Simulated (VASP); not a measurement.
# Zr7Ge (Im-3m) in VASP: further runs

The runs below take Zr7Ge through relaxation of cell and atoms, single point, with PBE.

Everything below comes from runs of VASP 6.6.1. Logs are shortened: lines on timing, memory, paths and dates and some standing lists are left out, and cuts for length are marked.

## Step 1: The cell of the first run

Symmetry: Im-3m, No. 229, cubic system. The conventional cell has a = 7.037 Å, b = 7.037 Å, c = 7.037 Å, α = 90.00°, β = 90.00°, γ = 90.00°. Zr (site symmetry 4/mmm) has 12 Zr at 3.05 to 3.52 Å and 2 Ge at 3.52 Å within 4.0 Å. Within 4.0 Å of Zr (site symmetry -3m) lie 12 Zr at 3.05 to 3.52 Å and 2 Ge at 3.05 Å. Ge (site symmetry m-3m) has 14 Zr at 3.05 to 3.52 Å within 4.0 Å.

The cell was generated, and may not be a known phase.

## Step 2: Relaxation of cell and atoms, PBE

INCAR reads:

```
SYSTEM = Zr7Ge
PREC     = Accurate       ! precision mode
ENCUT    = 620            ! plane-wave cutoff, eV
EDIFF    = 1E-7           ! SCF threshold, eV
ISMEAR   = 0              ! smearing method
SIGMA    = 0.1            ! smearing width, eV
LREAL    = .FALSE.        ! projectors in reciprocal space
LASPH    = .TRUE.         ! aspherical terms in the spheres
NELM     = 300            ! most SCF steps
ALGO     = All            ! electronic algorithm
ISIF     = 3              ! what is computed and relaxed
LWAVE    = .FALSE.        ! write WAVECAR
LCHARG   = .FALSE.        ! write CHGCAR
GGA      = PE             ! functional
IBRION   = 2              ! ionic algorithm
NSW      = 100            ! ionic steps
EDIFFG   = -0.01          ! ionic threshold
GGA_COMPAT= .FALSE.      
NELMIN   = 4            
ISEARCH  = 1            
KPAR     = 4
```

KPOINTS reads:

```
Automatic mesh
0
G
  8 8 8
  0 0 0
```

POSCAR reads:

```
Zr7Ge
1.0
   -3.5185650344      3.5185650344      3.5185650344
    3.5185650344     -3.5185650344      3.5185650344
    3.5185650344      3.5185650344     -3.5185650344
Zr Ge
7 1
Direct
    0.0000000000      0.5000000000      0.5000000000
    0.5000000000      0.0000000000      0.5000000000
    0.5000000000      0.5000000000      0.0000000000
    0.5000000000      0.5000000000      0.5000000000
    0.0000000000      0.0000000000      0.5000000000
    0.0000000000      0.5000000000      0.0000000000
    0.5000000000      0.0000000000      0.0000000000
    0.0000000000      0.0000000000      0.0000000000
```

Potentials or basis: VASP PAW PBE potentials, release 64 (Zr_sv, Ge_d).

Started as:

```bash
> cat potpaw_PBE.64/Zr_sv/POTCAR potpaw_PBE.64/Ge_d/POTCAR > POTCAR
> mpirun -np 4 vasp_std > vasp.out
```

OUTCAR:

```text
SYSTEM = Zr7Ge
   PREC = Accurate
   ENCUT = 620
   EDIFF = 1E-7
   ISMEAR = 0
   LREAL = .FALSE.
   LASPH = .TRUE.
   NELM = 300
   ISIF = 3
   GGA = PE
   IBRION = 2
   NSW = 100
   EDIFFG = -0.01
   NELMIN = 4

 ion  position               nearest neighbor table
   1  0.000  0.500  0.500-   4 3.05   5 3.05   6 3.05   7 3.05   6 3.05   5 3.05   4 3.05   7 3.05
                             2 3.52   3 3.52   2 3.52   3 3.52
   2  0.500  0.000  0.500-   4 3.05   5 3.05   6 3.05   7 3.05   7 3.05   4 3.05   5 3.05   6 3.05
                             3 3.52   1 3.52   1 3.52   3 3.52
   3  0.500  0.500  0.000-   4 3.05   5 3.05   6 3.05   7 3.05   4 3.05   7 3.05   6 3.05   5 3.05
                             2 3.52   1 3.52   1 3.52   2 3.52
   4  0.500  0.500  0.500-   1 3.05   2 3.05   3 3.05   8 3.05   3 3.05   2 3.05   1 3.05   8 3.05
                             7 3.52   7 3.52   5 3.52   6 3.52   5 3.52   6 3.52
   5  0.000  0.000  0.500-   1 3.05   2 3.05   3 3.05   8 3.05   8 3.05   1 3.05   2 3.05   3 3.05
                             7 3.52   6 3.52   4 3.52   7 3.52   4 3.52   6 3.52
   6  0.000  0.500  0.000-   1 3.05   2 3.05   3 3.05   8 3.05   1 3.05   8 3.05   3 3.05   2 3.05
                             7 3.52   5 3.52   4 3.52   4 3.52   7 3.52   5 3.52
   7  0.500  0.000  0.000-   1 3.05   2 3.05   3 3.05   8 3.05   2 3.05   3 3.05   8 3.05   1 3.05
                             6 3.52   4 3.52   4 3.52   5 3.52   6 3.52   5 3.52
   8  0.000  0.000  0.000-   4 3.05   5 3.05   6 3.05   7 3.05   5 3.05   6 3.05   7 3.05   4 3.05

  LATTYP: Found a body centered cubic cell.
 ALAT       =     7.0371300688

  Lattice vectors:

 A1 = (  -3.5185650344,   3.5185650344,   3.5185650344)
 A2 = (   3.5185650344,  -3.5185650344,   3.5185650344)
 A3 = (   3.5185650344,   3.5185650344,  -3.5185650344)

Analysis of symmetry for initial positions (statically):
=====================================================================
 Subroutine PRICEL returns:
 Original cell was already a primitive cell.

 Routine SETGRP: Setting up the symmetry group for a
 body centered cubic supercell.

 Subroutine GETGRP returns: Found 48 space group operations
 (whereof 48 operations were pure point group operations)
 out of a pool of 48 trial point group operations.

The static configuration has the point symmetry O_h .

Analysis of symmetry for dynamics (positions and initial velocities):
=====================================================================
 Subroutine PRICEL returns:
 Original cell was already a primitive cell.

 Routine SETGRP: Setting up the symmetry group for a
 body centered cubic supercell.

 Subroutine GETGRP returns: Found 48 space group operations
 (whereof 48 operations were pure point group operations)
 out of a pool of 48 trial point group operations.

The dynamic configuration has the point symmetry O_h .

 Subroutine INISYM returns: Found 48 space group operations
 (whereof 48 operations are pure point group operations),
 and found     1 'primitive' translations

----------------------------------------------------------------------------------------

                                     Primitive cell

  volume of cell :     174.2436

  direct lattice vectors                    reciprocal lattice vectors
    -3.518565034  3.518565034  3.518565034     0.000000000  0.142103385  0.142103385
     3.518565034 -3.518565034  3.518565034     0.142103385  0.000000000  0.142103385
     3.518565034  3.518565034 -3.518565034     0.142103385  0.142103385  0.000000000

  length of vectors
     6.094333409  6.094333409  6.094333409     0.200964534  0.200964534  0.200964534

  position of ions in fractional coordinates (direct lattice)
     0.000000000  0.500000000  0.500000000
     0.500000000  0.000000000  0.500000000
     0.500000000  0.500000000  0.000000000
     0.500000000  0.500000000  0.500000000
     0.000000000  0.000000000  0.500000000
     0.000000000  0.500000000  0.000000000
     0.500000000  0.000000000  0.000000000
     0.000000000  0.000000000  0.000000000

  ion indices of the primitive-cell ions
   primitive index   ion index
                 1           1
                 2           2
                 3           3
                 4           4
                 5           5
                 6           6
                 7           7
                 8           8

----------------------------------------------------------------------------------------

 KPOINTS: Automatic mesh

Automatic generation of k-mesh.
 Grid dimensions read from file:
 generate k-points for:    8    8    8

 Generating k-lattice:

  Cartesian coordinates                     Fractional coordinates (reciprocal lattice)
     0.000000000  0.017762923  0.017762923     0.125000000  0.000000000  0.000000000
     0.017762923  0.000000000  0.017762923     0.000000000  0.125000000  0.000000000
     0.017762923  0.017762923  0.000000000     0.000000000  0.000000000  0.125000000

  Length of vectors
     0.025120567  0.025120567  0.025120567

  Shift w.r.t. Gamma in fractional coordinates (k-lattice)
     0.000000000  0.000000000  0.000000000

 Subroutine IBZKPT returns following result:
 ===========================================

 Found     29 irreducible k-points:

 Following reciprocal coordinates:
            Coordinates               Weight
  0.000000  0.000000  0.000000      1.000000
  0.125000  0.000000  0.000000     12.000000
  0.250000  0.000000  0.000000     12.000000
  0.375000  0.000000  0.000000     12.000000
  0.500000  0.000000  0.000000      6.000000
  0.125000  0.125000  0.000000     24.000000
[... 16 lines left out ...]
 -0.250000  0.250000  0.250000      6.000000
 -0.375000  0.375000  0.250000     24.000000
 [... further k-points ...]
   k-points           NKPTS =     29   k-points in BZ     NKDIM =     29   number of bands    NBANDS=     58
   number of dos      NEDOS =    301   number of ions     NIONS =      8
   total plane-waves  NPLWV = 125000
   dimension x,y,z NGX =    50 NGY =   50 NGZ =   50
   dimension x,y,z NGXF=   100 NGYF=  100 NGZF=  100
   ions per type =               7   1
   NGX,Y,Z   is equivalent  to a cutoff of  13.64, 13.64, 13.64 a.u.
   NGXF,Y,Z  is equivalent  to a cutoff of  27.28, 27.28, 27.28 a.u.
 SYSTEM =  Zr7Ge
   PREC   = accura    normal or accurate (medium, high low for compatibility)
   ISTART =      0    job   : 0-new  1-cont  2-samecut
   ICHARG =      2    charge: 1-file 2-atom 10-const
   ISPIN  =      1    spin polarized calculation?
   LNONCOLLINEAR =      F non collinear calculations
   LSORBIT =      F    spin-orbit coupling
   LASPH  =      T    aspherical Exc in radial PAW
   ENCUT  =  620.0 eV  45.57 Ry    6.75 a.u.  12.37 12.37 12.37*2*pi/ulx,y,z
   NELM   =    300;   NELMIN=  4; NELMDL= -5     # of ELM steps
   EDIFF  = 0.1E-06   stopping-criterion for ELM
   LREAL  =      F    real-space projection
   EDIFFG = -.1E-01   stopping-criterion for IOM
   NSW    =    100    number of steps for IOM
   IBRION =      2    ionic relax: 0-MD 1-quasi-New 2-CG
   NFREE  =      1    steps in history (QN), initial steepest desc. (CG)
   ISIF   =      3    stress and relaxation
   ISYM   =      2    0-nonsym 1-usesym 2-fastsym
   POTIM  = 0.5000    time-step for ionic-motion
   TEBEG  =    0.0;   TEEND  =   0.0 temperature during run
   PSTRESS=    0.0 pullay stress
   NELECT =      98.0000    total number of electrons
   NUPDOWN=      -1.0000    fix difference up-down
   EMIN   =  10.00;   EMAX   =-10.00  energy-range for DOS
   EFERMI =   0.00;   METHOD = LEGACY
   ISMEAR =     0;   SIGMA  =   0.10  broadening in eV -4-tet -1-fermi 0-gaus
   EFERMI_NEDOS =   21; number of points for ismear=-14 and -15
   IALGO  =     58    algorithm
   IMIX   =      4    mixing-type and parameters
     AMIX     =   0.40;   BMIX     =  1.00
     AMIX_MAG =   1.60;   BMIX_MAG =  1.00
  volume/ion in A,a.u.               =      21.78       146.98
  Fermi-wavevector in a.u.,A,eV,Ry     =   1.351340  2.553662 24.845866  1.826120
  Thomas-Fermi vector in A             =   2.478770
   LORBIT       =      0    0 simple, 1 ext, 2 COOP (PROOUT), +10 PAW based schemes
   GGA     = PE    functional components
   LHFCALC =     F    Hartree Fock is set to
   AEXX    =    0.0000 exact exchange contribution
   IVDW    =     0    specifies the selected vdW correction
   LEPSILON=     F    determine dielectric tensor
   LRPA    =     F    only Hartree local field effects (RPA)
 conjugate gradient relaxation of ions
 non-spin polarized calculation
 Gauss-broadening in eV      SIGMA  =   0.10
  energy-cutoff  :      620.00
  volume of cell :      174.24
 maximum number of plane-waves:      6138
 NGX is ok and might be reduce to    50

--------------------------------------- Ionic step        1  -------------------------------------------

 number of electron      97.9999995 magnetization

 Free energy of the ion-electron system (eV)
  ---------------------------------------------------
  ext. energy  EPLUGINS =         0.00000000
  ---------------------------------------------------
  free energy    TOTEN  =       -64.71900659 eV

  energy without entropy =      -64.64731905  energy(sigma->0) =      -64.68316282

------------------------ aborting loop because EDIFF is reached ----------------------------------------

  FORCE on cell =-STRESS in cart. coord.  units (eV):
  Direction    XX          YY          ZZ          XY          YZ          ZX
  --------------------------------------------------------------------------------------
  -------------------------------------------------------------------------------------
  Total        0.1884855      0.1884855      0.1884855     -0.0000000      0.0000000     -0.0000000
  in kB        1.7331327      1.7331327      1.7331327     -0.0000000      0.0000000     -0.0000000
  external PRESSURE =       1.7331327 kB  Pullay stress =       0.0000000 kB
[... 69 lines left out ...]
  energy  without entropy=      -64.6470822013  energy(sigma->0) =      -64.68307027

--------------------------------------- Ionic step        3  -------------------------------------------

 number of electron      97.9999994 magnetization

 Free energy of the ion-electron system (eV)
  ---------------------------------------------------
  ext. energy  EPLUGINS =         0.00000000
  ---------------------------------------------------
  free energy    TOTEN  =       -64.71918239 eV

  energy without entropy =      -64.64733727  energy(sigma->0) =      -64.68325983

 E-fermi :   8.9700     XC(G=0): -11.2860

 val. band max:        8.9633350254   @ k =   0.5000   0.0000   0.0000
 cond. band min:       8.9744043056   @ k =   0.5000   0.5000   0.2500
 fundamental gap:      0.0110692801
 Fermi energy:         8.9699864515

 k-point     1 :       0.0000    0.0000    0.0000
  band No.  band energies     occupation
      1     -39.5728      2.00000
      2     -39.4720      2.00000
      3     -39.4720      2.00000
      4     -39.4720      2.00000
      5     -39.2593      2.00000
      6     -39.2593      2.00000
[... 1453 lines left out ...]
     57      10.9444      0.00000
     58      11.3342      0.00000

 [... further k-points ...]

------------------------ aborting loop because EDIFF is reached ----------------------------------------

  FORCE on cell =-STRESS in cart. coord.  units (eV):
  Direction    XX          YY          ZZ          XY          YZ          ZX
  --------------------------------------------------------------------------------------
  -------------------------------------------------------------------------------------
  Total        0.0063642      0.0063642      0.0063642      0.0000000     -0.0000000      0.0000000
  in kB        0.0584107      0.0584107      0.0584107      0.0000000     -0.0000000      0.0000000
  external PRESSURE =       0.0584107 kB  Pullay stress =       0.0000000 kB
[... 23 lines left out ...]
  FREE ENERGIE OF THE ION-ELECTRON SYSTEM (eV)
  ---------------------------------------------------
  free  energy   TOTEN  =       -64.7191823938 eV

  energy  without entropy=      -64.6473372830  energy(sigma->0) =      -64.68325984

 reached required accuracy - stopping structural energy minimisation
```

Wall time 10 min (4 MPI ranks of Intel Xeon Platinum 8259CL at 2.50GHz (Skylake/Cascade Lake), shared host); peak memory 0.85 GiB.

What came out:

- Free energy: -64.7192 eV
- Relaxed volume: 21.82 Å³/atom
- Relaxed cell: a = 6.098 Å, b = 6.098 Å, c = 6.098 Å, α = 109.47°, β = 109.47°, γ = 109.47°
- Space group after relaxing (to 0.1 Å): Im-3m (No. 229)
- Energy gained by relaxing: 0.0 meV/atom
- Ionic steps: 3
- Pressure after relaxing: 0.0 GPa
- Band gap on the k mesh: zero (bands 49 and 50 overlap by 0.60 eV)

Step by step:
| step | energy change (eV) | largest force (eV/Å) | pressure (GPa) | volume (Å³) |
| --- | --- | --- | --- | --- |
| 1 | 0.0000 | 0.0000 | 0.17 | 174.24 |
| 2 | -0.0001 | 0.0000 | -0.15 | 174.84 |
| 3 | -0.0002 | 0.0000 | 0.01 | 174.57 |

Final structure:
```
Zr Ge
1.0
    -3.52074    3.52074    3.52074
     3.52074   -3.52074    3.52074
     3.52074    3.52074   -3.52074
Zr Ge
7 1
Direct
  0.00000 0.50000 0.50000
  0.50000 0.00000 0.50000
  0.50000 0.50000 0.00000
  0.50000 0.50000 0.50000
  0.00000 0.00000 0.50000
  0.00000 0.50000 0.00000
  0.50000 0.00000 0.00000
  0.00000 0.00000 0.00000
```

## Step 3: Single point, PBE

INCAR reads:

```
SYSTEM = Zr7Ge
  PREC = Accurate
  ENCUT = 520
  EDIFF = 1E-6
  ISMEAR = 0
  SIGMA = 0.1
  LREAL = .False.
  LASPH = .True.
  NELM = 60
  ALGO = Normal
  ISIF = 2
  LWAVE = .False.
  LCHARG = .True.
  GGA = PE
  LELF = .True.
  LVHAR = .True.
  NBANDS = 59
```

KPOINTS reads:

```
Automatic mesh
0
Gamma
  4 4 4
  0 0 0
```

POSCAR is that of step 2.

Potentials or basis: VASP PAW PBE potentials, release 64 (Zr_sv, Ge_d).

Started as:

```bash
> cat potpaw_PBE.64/Zr_sv/POTCAR potpaw_PBE.64/Ge_d/POTCAR > POTCAR
> mpirun -np 1 vasp_std > vasp.out
```

OUTCAR:

```text
SYSTEM = Zr7Ge
   PREC = Accurate
   ENCUT = 520
   EDIFF = 1E-6
   ISMEAR = 0
   LREAL = .False.
   LASPH = .True.
   NELM = 60
   ISIF = 2
   GGA = PE

 ion  position               nearest neighbor table
   1  0.000  0.500  0.500-   4 3.05   5 3.05   6 3.05   7 3.05   6 3.05   5 3.05   4 3.05   7 3.05
                             2 3.52   3 3.52   2 3.52   3 3.52
   2  0.500  0.000  0.500-   4 3.05   5 3.05   6 3.05   7 3.05   7 3.05   4 3.05   5 3.05   6 3.05
                             3 3.52   1 3.52   1 3.52   3 3.52
   3  0.500  0.500  0.000-   4 3.05   5 3.05   6 3.05   7 3.05   4 3.05   7 3.05   6 3.05   5 3.05
                             2 3.52   1 3.52   1 3.52   2 3.52
[... 699 lines left out ...]
  in kB        3.4817848      3.4817848      3.4817848     -0.0000000      0.0000000     -0.0000000
  external PRESSURE =       3.4817848 kB  Pullay stress =       0.0000000 kB

 VOLUME and BASIS-vectors are now :
 -----------------------------------------------------------------------------
  energy-cutoff  :      520.00
  volume of cell :      174.24
      direct lattice vectors                 reciprocal lattice vectors
    -3.518565034  3.518565034  3.518565034     0.000000000  0.142103385  0.142103385
     3.518565034 -3.518565034  3.518565034     0.142103385  0.000000000  0.142103385
     3.518565034  3.518565034 -3.518565034     0.142103385  0.142103385  0.000000000

 POSITION                                       TOTAL-FORCE (eV/Angst)
 -----------------------------------------------------------------------------------
      3.51857      0.00000      0.00000         0.000000     -0.000000      0.000000
      0.00000      3.51857      0.00000        -0.000000     -0.000000      0.000000
      0.00000      0.00000      3.51857         0.000000     -0.000000      0.000000
      1.75928      1.75928      1.75928        -0.000000      0.000000      0.000000
      1.75928      1.75928     -1.75928         0.000000     -0.000000      0.000000
      1.75928     -1.75928      1.75928         0.000000      0.000000     -0.000000
     -1.75928      1.75928      1.75928        -0.000000      0.000000     -0.000000
      0.00000      0.00000      0.00000        -0.000000      0.000000      0.000000
 -----------------------------------------------------------------------------------
    total drift:                                0.000000      0.000000     -0.000000

  FREE ENERGIE OF THE ION-ELECTRON SYSTEM (eV)
  ---------------------------------------------------
  free  energy   TOTEN  =       -64.7236877725 eV

  energy  without entropy=      -64.6382843456  energy(sigma->0) =      -64.68098606
```

OSZICAR:

```text
N       E                     dE             d eps       ncg     rms          rms(c)
DAV:   1     0.128970371528E+04    0.12897E+04   -0.49254E+04  1185   0.241E+03
DAV:   2     0.109323781403E+03   -0.11804E+04   -0.11402E+04  1115   0.800E+02
DAV:   3    -0.451714432179E+02   -0.15450E+03   -0.14860E+03  1216   0.193E+02
DAV:   4    -0.661182525231E+02   -0.20947E+02   -0.20391E+02  1504   0.525E+01
DAV:   5    -0.671804003739E+02   -0.10621E+01   -0.10490E+01  1456   0.130E+01    0.290E+01
DAV:   6    -0.649975317205E+02    0.21829E+01   -0.48463E+00  1240   0.109E+01    0.113E+01
DAV:   7    -0.646983328198E+02    0.29920E+00   -0.20360E+00  1248   0.619E+00    0.221E+00
DAV:   8    -0.647231654599E+02   -0.24833E-01   -0.29354E-01  1448   0.237E+00    0.941E-01
DAV:   9    -0.647230895495E+02    0.75910E-04   -0.43076E-02  1304   0.122E+00    0.457E-01
DAV:  10    -0.647242861766E+02   -0.11966E-02   -0.13872E-02  1232   0.645E-01    0.159E-01
DAV:  11    -0.647236906385E+02    0.59554E-03   -0.34017E-03  1232   0.337E-01    0.356E-02
DAV:  12    -0.647236945811E+02   -0.39426E-05   -0.29657E-04  1464   0.863E-02    0.187E-02
DAV:  13    -0.647236868911E+02    0.76900E-05   -0.22222E-05  1240   0.252E-02    0.562E-03
DAV:  14    -0.647236877725E+02   -0.88141E-06   -0.23578E-06   832   0.971E-03
   1 F= -.64723688E+02 E0= -.64680986E+02  d E =-.854034E-01
```

Wall time 97 s (1 thread of AMD EPYC 9R45 (Zen 5), shared host); peak memory 0.3 GiB.

What came out:

- Free energy: -64.7237 eV
- Pressure: 0.3 GPa
- Band gap on the k mesh: zero (bands 49 and 50 overlap by 0.52 eV)
